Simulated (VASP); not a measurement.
# LaMnAl3 (R-3c) in VASP: notebook

The runs below take LaMnAl3 through single point, with PBE.

Program: VASP 6.6.1. These are calculated values, not measurements. Logs are shortened: lines on timing, memory, paths and dates and some standing lists are left out, and cuts for length are marked.

### Step 1. The cell of the first run

Symmetry: R-3c, No. 167, trigonal system. The conventional cell has a = 6.036 Å, b = 6.036 Å, c = 14.583 Å, α = 90.00°, β = 90.00°, γ = 120.00°. La (site symmetry 32) has 12 Al at 2.75 to 3.29 Å and 8 Mn at 3.65 to 3.69 Å within 3.7 Å. Within 2.8 Å of Al (site symmetry 2) lie 2 Mn at 2.14 Å and 1 La at 2.75 Å. Within 2.8 Å of Mn (site symmetry -3) lie 6 Al at 2.14 Å.

### Step 2. Single point, PBE

Input file INCAR:

```
SYSTEM = LaMnAl3
PREC = Accurate
ENCUT = 520
EDIFF = 1E-6
ISMEAR = -1
SIGMA = 0.0111
LREAL = .False.
LASPH = .True.
NELM = 60
ALGO = Normal
ISIF = 2
LWAVE = .False.
LCHARG = .False.
GGA = PE
NBANDS = 44
```

Input file KPOINTS:

```
Automatic mesh
0
Gamma
  4 4 4
  0 0 0
```

Input file POSCAR:

```
LaMnAl3
1.0
    3.0179170000      1.7423930000      4.8608930000
   -3.0179170000      1.7423930000      4.8608930000
    0.0000000000     -3.4847860000      4.8608930000
La Al Mn
2 6 2
Direct
    0.2500000000      0.2500000000      0.2500000000
    0.7500000000      0.7500000000      0.7500000000
    0.7052000000      0.7948000000      0.2500000000
    0.2500000000      0.7052000000      0.7948000000
    0.7948000000      0.2500000000      0.7052000000
    0.2948000000      0.2052000000      0.7500000000
    0.7500000000      0.2948000000      0.2052000000
    0.2052000000      0.7500000000      0.2948000000
    0.0000000000      0.0000000000      0.0000000000
    0.5000000000      0.5000000000      0.5000000000
```

Potentials or basis: VASP PAW PBE potentials, release 64 (La, Al, Mn_pv).

The run is started by

```console
$ cat potpaw_PBE.64/La/POTCAR potpaw_PBE.64/Al/POTCAR potpaw_PBE.64/Mn_pv/POTCAR > POTCAR
$ mpirun -np 1 vasp_std > vasp.out
```

OUTCAR:

```text
SYSTEM = LaMnAl3
   PREC = Accurate
   ENCUT = 520
   EDIFF = 1E-6
   ISMEAR = -1
   LREAL = .False.
   LASPH = .True.
   NELM = 60
   ISIF = 2
   GGA = PE

 ion  position               nearest neighbor table
   1  0.250  0.250  0.250-   4 2.75   5 2.75   3 2.75   6 3.00   6 3.00   7 3.00   8 3.00   8 3.00
                             7 3.00   5 3.29   4 3.29   3 3.29
   2  0.750  0.750  0.750-   7 2.75   8 2.75   6 2.75   3 3.00   3 3.00   5 3.00   4 3.00   5 3.00
                             4 3.00   8 3.29   7 3.29   6 3.29
   3  0.705  0.795  0.250-   9 2.14  10 2.14   1 2.75   2 3.00   2 3.00   7 3.00   8 3.00   7 3.00
                             8 3.00   4 3.05   5 3.05   4 3.05   5 3.05   1 3.29
   4  0.250  0.705  0.795-  10 2.14   9 2.14   1 2.75   8 3.00   8 3.00   2 3.00   6 3.00   6 3.00
                             2 3.00   3 3.05   3 3.05   5 3.05   5 3.05   1 3.29
   5  0.795  0.250  0.705-   9 2.14  10 2.14   1 2.75   7 3.00   7 3.00   2 3.00   6 3.00   2 3.00
                             6 3.00   3 3.05   3 3.05   4 3.05   4 3.05   1 3.29
   6  0.295  0.205  0.750-   9 2.14  10 2.14   2 2.75   1 3.00   1 3.00   5 3.00   4 3.00   4 3.00
                             5 3.00   8 3.05   7 3.05   8 3.05   7 3.05   2 3.29
   7  0.750  0.295  0.205-  10 2.14   9 2.14   2 2.75   5 3.00   5 3.00   3 3.00   1 3.00   1 3.00
                             3 3.00   6 3.05   6 3.05   8 3.05   8 3.05   2 3.29
   8  0.205  0.750  0.295-   9 2.14  10 2.14   2 2.75   4 3.00   4 3.00   1 3.00   3 3.00   1 3.00
                             3 3.00   6 3.05   6 3.05   7 3.05   7 3.05   2 3.29
   9  0.000  0.000  0.000-   3 2.14   6 2.14   5 2.14   8 2.14   7 2.14   4 2.14
  10  0.500  0.500  0.500-   3 2.14   6 2.14   4 2.14   7 2.14   5 2.14   8 2.14

  LATTYP: Found a trigonal (rhomboedric) cell.
 ALAT       =     5.9809729261
 COS(alpha) =     0.4907853314

  Lattice vectors:

 A1 = (   3.0179170000,   1.7423930000,   4.8608930000)
 A2 = (  -3.0179170000,   1.7423930000,   4.8608930000)
 A3 = (   0.0000000000,  -3.4847860000,   4.8608930000)

Analysis of symmetry for initial positions (statically):
=====================================================================
 Subroutine PRICEL returns:
 Original cell was already a primitive cell.

 Routine SETGRP: Setting up the symmetry group for a
 trigonal (rhombohedral) supercell.

 Subroutine GETGRP returns: Found 12 space group operations
 (whereof  6 operations were pure point group operations)
 out of a pool of 12 trial point group operations.

The static configuration has the point symmetry S_6 .
 The point group associated with its full space group is D_3d.

Analysis of symmetry for dynamics (positions and initial velocities):
=====================================================================
 Subroutine PRICEL returns:
 Original cell was already a primitive cell.

 Routine SETGRP: Setting up the symmetry group for a
 trigonal (rhombohedral) supercell.

 Subroutine GETGRP returns: Found 12 space group operations
 (whereof  6 operations were pure point group operations)
 out of a pool of 12 trial point group operations.

The dynamic configuration has the point symmetry S_6 .
 The point group associated with its full space group is D_3d.

 Subroutine INISYM returns: Found 12 space group operations
 (whereof  6 operations are pure point group operations),
 and found     1 'primitive' translations

----------------------------------------------------------------------------------------

                                     Primitive cell

  volume of cell :     153.3630

  direct lattice vectors                    reciprocal lattice vectors
     3.017917000  1.742393000  4.860893000     0.165677187  0.095653889  0.068574505
    -3.017917000  1.742393000  4.860893000    -0.165677187  0.095653889  0.068574505
     0.000000000 -3.484786000  4.860893000     0.000000000 -0.191307778  0.068574505

  length of vectors
     5.980972926  5.980972926  5.980971010     0.203226621  0.203226621  0.203226791

  position of ions in fractional coordinates (direct lattice)
     0.250000000  0.250000000  0.250000000
     0.750000000  0.750000000  0.750000000
     0.705200000  0.794800000  0.250000000
     0.250000000  0.705200000  0.794800000
     0.794800000  0.250000000  0.705200000
     0.294800000  0.205200000  0.750000000
     0.750000000  0.294800000  0.205200000
     0.205200000  0.750000000  0.294800000
     0.000000000  0.000000000  0.000000000
     0.500000000  0.500000000  0.500000000

[... 26 lines left out ...]
     0.000000000 -0.047826945  0.017143626     0.000000000  0.000000000  0.250000000

  Length of vectors
     0.050806655  0.050806655  0.050806698

  Shift w.r.t. Gamma in fractional coordinates (k-lattice)
     0.000000000  0.000000000  0.000000000

 Subroutine IBZKPT returns following result:
 ===========================================

 Found     13 irreducible k-points:

 Following reciprocal coordinates:
            Coordinates               Weight
  0.000000  0.000000  0.000000      1.000000
  0.250000 -0.000000  0.000000      6.000000
  0.500000 -0.000000  0.000000      3.000000
  0.250000  0.250000  0.000000      6.000000
  0.500000  0.250000  0.000000     12.000000
 -0.250000  0.250000  0.000000      6.000000
  0.500000  0.500000  0.000000      3.000000
  0.250000  0.250000  0.250000      2.000000
  0.500000  0.250000  0.250000      6.000000
 -0.250000  0.250000  0.250000      6.000000
  0.500000  0.500000  0.250000      6.000000
 -0.250000  0.500000  0.250000      6.000000
  0.500000  0.500000  0.500000      1.000000
   k-points           NKPTS =     13   k-points in BZ     NKDIM =     13   number of bands    NBANDS=     44
   number of dos      NEDOS =    301   number of ions     NIONS =     10
   total plane-waves  NPLWV = 110592
   dimension x,y,z NGX =    48 NGY =   48 NGZ =   48
   dimension x,y,z NGXF=    96 NGYF=   96 NGZF=   96
   ions per type =               2   6   2
   NGX,Y,Z   is equivalent  to a cutoff of  13.34, 13.34, 13.34 a.u.
   NGXF,Y,Z  is equivalent  to a cutoff of  26.68, 26.68, 26.68 a.u.
 SYSTEM =  LaMnAl3
   PREC   = accura    normal or accurate (medium, high low for compatibility)
   ISTART =      0    job   : 0-new  1-cont  2-samecut
   ICHARG =      2    charge: 1-file 2-atom 10-const
   ISPIN  =      1    spin polarized calculation?
   LNONCOLLINEAR =      F non collinear calculations
   LSORBIT =      F    spin-orbit coupling
   LASPH  =      T    aspherical Exc in radial PAW
   ENCUT  =  520.0 eV  38.22 Ry    6.18 a.u.  11.12 11.12 11.12*2*pi/ulx,y,z
   NELM   =     60;   NELMIN=  2; NELMDL= -5     # of ELM steps
   EDIFF  = 0.1E-05   stopping-criterion for ELM
   LREAL  =      F    real-space projection
   EDIFFG = 0.1E-04   stopping-criterion for IOM
   NSW    =      0    number of steps for IOM
   IBRION =     -1    ionic relax: 0-MD 1-quasi-New 2-CG
   NFREE  =      0    steps in history (QN), initial steepest desc. (CG)
   ISIF   =      2    stress and relaxation
   ISYM   =      2    0-nonsym 1-usesym 2-fastsym
   POTIM  = 0.5000    time-step for ionic-motion
   TEBEG  =    0.0;   TEEND  =   0.0 temperature during run
   PSTRESS=    0.0 pullay stress
   NELECT =      66.0000    total number of electrons
   NUPDOWN=      -1.0000    fix difference up-down
   EMIN   =  10.00;   EMAX   =-10.00  energy-range for DOS
   EFERMI =   0.00;   METHOD = LEGACY
   ISMEAR =    -1;   SIGMA  =   0.01  broadening in eV -4-tet -1-fermi 0-gaus
   EFERMI_NEDOS =   21; number of points for ismear=-14 and -15
   IALGO  =     38    algorithm
   IMIX   =      4    mixing-type and parameters
     AMIX     =   0.40;   BMIX     =  1.00
     AMIX_MAG =   1.60;   BMIX_MAG =  1.00
  volume/ion in A,a.u.               =      15.34       103.49
  Fermi-wavevector in a.u.,A,eV,Ry     =   1.235993  2.335688 20.785320  1.527678
  Thomas-Fermi vector in A             =   2.370619
   LORBIT       =      0    0 simple, 1 ext, 2 COOP (PROOUT), +10 PAW based schemes
   GGA     = PE    functional components
   LHFCALC =     F    Hartree Fock is set to
   AEXX    =    0.0000 exact exchange contribution
   IVDW    =     0    specifies the selected vdW correction
   LEPSILON=     F    determine dielectric tensor
   LRPA    =     F    only Hartree local field effects (RPA)
 non-spin polarized calculation
  energy-cutoff  :      520.00
  volume of cell :      153.36
 maximum number of plane-waves:      4159
 NGX is ok and might be reduce to    48
   NGX = 23   NGY = 23   NGZ = 23

 number of electron      65.9999977 magnetization

 Free energy of the ion-electron system (eV)
  ---------------------------------------------------
  ext. energy  EPLUGINS =         0.00000000
  ---------------------------------------------------
  free energy    TOTEN  =       -48.39528902 eV

  energy without entropy =      -48.39211981  energy(sigma->0) =      -48.39370441

 E-fermi :  10.1292     XC(G=0): -11.3752

 val. band max:       10.1010775997   @ k =   0.2500   0.2500   0.2500
 cond. band min:      10.1329445665   @ k =   0.2500  -0.0000   0.0000
 fundamental gap:      0.0318669667
 Fermi energy:        10.1291870047

 k-point     1 :       0.0000    0.0000    0.0000
  band No.  band energies     occupation
      1     -36.7604      2.00000
      2     -36.7604      2.00000
      3     -36.7547      2.00000
      4     -36.7547      2.00000
      5     -36.7376      2.00000
      6     -36.7323      2.00000
[... 600 lines left out ...]
     43      12.8197      0.00000
     44      12.8197      0.00000

------------------------ aborting loop because EDIFF is reached ----------------------------------------

  FORCE on cell =-STRESS in cart. coord.  units (eV):
  Direction    XX          YY          ZZ          XY          YZ          ZX
  --------------------------------------------------------------------------------------
  -------------------------------------------------------------------------------------
  Total       36.5174434     36.5173515     33.2997234     -0.0000000     -0.0000000     -0.0000000
  in kB      381.4962083    381.4952483    347.8808225     -0.0000000     -0.0000000     -0.0000000
  external PRESSURE =     370.2907597 kB  Pullay stress =       0.0000000 kB

 VOLUME and BASIS-vectors are now :
 -----------------------------------------------------------------------------
  energy-cutoff  :      520.00
  volume of cell :      153.36
      direct lattice vectors                 reciprocal lattice vectors
     3.017917000  1.742393000  4.860893000     0.165677187  0.095653889  0.068574505
    -3.017917000  1.742393000  4.860893000    -0.165677187  0.095653889  0.068574505
     0.000000000 -3.484786000  4.860893000     0.000000000 -0.191307778  0.068574505

 POSITION                                       TOTAL-FORCE (eV/Angst)
 -----------------------------------------------------------------------------------
      0.00000      0.00000      3.64567         0.000000      0.000000     -0.000000
      0.00000      0.00000     10.93701         0.000000      0.000000     -0.000000
     -0.27041      1.74239      8.50656         1.599179      0.000000     -0.000000
     -1.37376     -1.10537      8.50656        -0.799590      1.384928     -0.000000
      1.64416     -0.63702      8.50656        -0.799590     -1.384928     -0.000000
      0.27041     -1.74239      6.07612        -1.599179      0.000000      0.000000
      1.37376      1.10537      6.07612         0.799590     -1.384928     -0.000000
     -1.64416      0.63702      6.07612         0.799590      1.384928     -0.000000
      0.00000      0.00000      0.00000         0.000000      0.000000     -0.000000
      0.00000      0.00000      7.29134         0.000000      0.000000     -0.000000
 -----------------------------------------------------------------------------------
    total drift:                                0.000000      0.000000     -0.000000

  FREE ENERGIE OF THE ION-ELECTRON SYSTEM (eV)
  ---------------------------------------------------
  free  energy   TOTEN  =       -48.3952890172 eV

  energy  without entropy=      -48.3921198125  energy(sigma->0) =      -48.39370441
```

Run time: 4 min. Hardware: 1 thread of Intel Xeon 8259CL, shared host; peak memory 0.38 GiB.

What came out:

- Free energy: -48.3953 eV
- Pressure: 37.0 GPa
- Largest force: 1.599 eV/Å
- Band gap on the k mesh: zero (bands 33 and 34 overlap by 0.83 eV)

Forces in eV/Å, atoms in the order of the input:
```
La   0.000  0.000  0.000
La   0.000  0.000  0.000
Al   1.599  0.000  0.000
Al  -0.800  1.385  0.000
Al  -0.800 -1.385  0.000
Al  -1.599  0.000  0.000
Al   0.800 -1.385  0.000
Al   0.800  1.385  0.000
Mn   0.000  0.000  0.000
Mn   0.000  0.000  0.000
```

Levels at points of the mesh, in eV from the Fermi level:
| k point | band 31 | band 32 | band 33 | band 34 | band 35 | band 36 |
| --- | --- | --- | --- | --- | --- | --- |
| (0.00, 0.00, 0.00) | -0.95 | -0.79 | -0.04 | -0.04 | 1.90 | 2.10 |
| (0.50, 0.00, 0.00) | -0.87 | -0.87 | 0.48 | 0.48 | 0.49 | 0.49 |
| (0.50, 0.50, 0.00) | -1.18 | -0.91 | 0.52 | 0.77 | 1.68 | 1.82 |
| (0.50, 0.50, 0.50) | -0.85 | -0.85 | 0.46 | 0.46 | 0.46 | 0.46 |

Caveat: the cell stands under pressure; spin-orbit coupling is left out, which moves the levels of the heavy elements; the run has no spin polarisation; forces of over 1 eV/Å act on the atoms, so gaps and moduli don't describe the material at rest.

### Step 3. Single point, PBE

Input file INCAR:

```
  PREC = Accurate
  ENCUT = 520
  EDIFF = 1E-7
  ISMEAR = -1
  SIGMA = 0.0111
  LREAL = F
  LASPH = T
  NELM = 60
  ALGO = Normal
  ISIF = 2
  LWAVE = F
  LCHARG = F
  GGA = PE
  NBANDS = 44
```

Input file KPOINTS:

```
regular mesh
0
Gamma
  4 4 4
```

POSCAR is that of step 2.

Potentials or basis: VASP PAW PBE potentials, release 64 (La, Al, Mn_pv).

The run is started by

```console
$ cat potpaw_PBE.64/La/POTCAR potpaw_PBE.64/Al/POTCAR potpaw_PBE.64/Mn_pv/POTCAR > POTCAR
$ mpirun -np 1 vasp_std > vasp.out
```

It took 4.5 min on 1 thread of Intel Xeon 8259CL, shared host; peak memory 0.38 GiB.

Results (log left out):

```yaml
Free_energy: -48.3953 eV
Pressure: 37.0 GPa
Largest_force: 1.599 eV/Å
Band_gap_on_the_k_mesh: zero (bands 33 and 34 overlap by 0.83 eV)
```

Forces on the atoms (eV/Å):
```
La   0.000  0.000  0.000
La   0.000  0.000  0.000
Al   1.599  0.000  0.000
Al  -0.800  1.385  0.000
Al  -0.800 -1.385  0.000
Al  -1.599  0.000  0.000
Al   0.800 -1.385  0.000
Al   0.800  1.385  0.000
Mn   0.000  0.000  0.000
Mn   0.000  0.000  0.000
```

Stress tensor (GPa, compression positive):
```
38.16  0.00  0.00
 0.00 38.16  0.00
 0.00  0.00 34.79
```

Levels at points of the mesh, in eV from the Fermi level:
| k point | band 30 | band 31 | band 32 | band 33 | band 34 | band 35 | band 36 | band 37 |
| --- | --- | --- | --- | --- | --- | --- | --- | --- |
| (0.00, 0.00, 0.00) | -0.95 | -0.95 | -0.79 | -0.04 | -0.04 | 1.90 | 2.10 | 2.10 |
| (0.50, 0.00, 0.00) | -1.09 | -0.87 | -0.87 | 0.48 | 0.48 | 0.49 | 0.49 | 2.25 |
| (0.50, 0.50, 0.00) | -1.44 | -1.18 | -0.91 | 0.52 | 0.77 | 1.68 | 1.82 | 1.87 |
| (0.50, 0.50, 0.50) | -1.12 | -0.85 | -0.85 | 0.46 | 0.46 | 0.46 | 0.46 | 2.17 |

Caveat: the cell stands under pressure; spin-orbit coupling is left out, which moves the levels of the heavy elements; the run has no spin polarisation; forces of over 1 eV/Å act on the atoms, so gaps and moduli don't describe the material at rest. Spin polarisation is off, so any magnetic state and its effect on volume and gap are missing.
